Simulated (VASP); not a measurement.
**MgS: single point with PBEsol**

Crystal: MgS.

```
Mg S
1.0
     3.93206    0.00000    0.00000
     0.00000    5.56077    0.00000
     0.00000    0.00000    4.05970
Mg S
2 2
Direct
  0.00000 0.99668 0.00000
  0.50000 0.49668 0.50000
  0.50000 0.25332 0.00000
  0.00000 0.75332 0.50000
```

```
Program             : VASP 6.6.1
Task                : single point
Functional          : PBEsol
Potentials or basis : VASP PAW PBE potentials, release 64 (Mg, S)
Cutoff              : 600 eV
k mesh              : 6 × 4 × 6
Occupations         : gaussian, width 0.02 eV
Spin                : no spin polarisation
```

The pressure is 0.9 GPa. The band gap on the k mesh is 3.30 eV.

Stress tensor (GPa, compression positive):
```
 1.69  0.00  0.00
 0.00  1.05  0.00
 0.00  0.00 -0.04
```

Levels at points of the mesh, in eV from the valence-band top:
| k point | band 4 | band 5 | band 6 | band 7 | band 8 | band 9 | band 10 | band 11 | band 12 | band 13 |
| --- | --- | --- | --- | --- | --- | --- | --- | --- | --- | --- |
| (0.00, 0.00, 0.00) | -1.35 | -1.07 | -0.19 | -0.06 | 0.00 | 3.30 | 3.56 | 5.43 | 7.63 | 7.87 |
| (0.50, 0.00, 0.00) | -2.58 | -1.49 | -1.49 | -0.58 | -0.58 | 6.07 | 6.07 | 6.65 | 6.65 | 7.93 |
| (0.00, 0.50, 0.00) | -1.88 | -0.84 | -0.84 | -0.59 | -0.59 | 4.99 | 4.99 | 6.38 | 6.38 | 8.40 |
| (0.50, 0.50, 0.00) | -3.32 | -0.55 | -0.55 | -0.40 | -0.40 | 4.91 | 4.91 | 7.23 | 7.23 | 7.57 |
| (0.00, 0.00, 0.50) | -2.60 | -1.54 | -1.54 | -0.39 | -0.39 | 6.26 | 6.26 | 6.70 | 6.70 | 8.00 |
| (0.50, 0.00, 0.50) | -3.03 | -1.14 | -1.14 | -1.13 | -1.13 | 3.61 | 3.61 | 5.52 | 5.52 | 11.03 |
| (0.00, 0.50, 0.50) | -3.38 | -0.37 | -0.37 | -0.37 | -0.37 | 5.05 | 5.05 | 7.56 | 7.56 | 7.59 |
| (0.50, 0.50, 0.50) | -2.46 | -2.01 | -2.01 | -1.49 | -1.49 | 5.38 | 5.38 | 7.94 | 7.94 | 8.10 |

Wall time 89 s on 1 thread of Intel Xeon 8481C (shared host), peak memory 0.25 GiB.

Caveat: the PAW data sets were made with another functional, which shifts forces and pressure a little. A k mesh can miss the band edges.
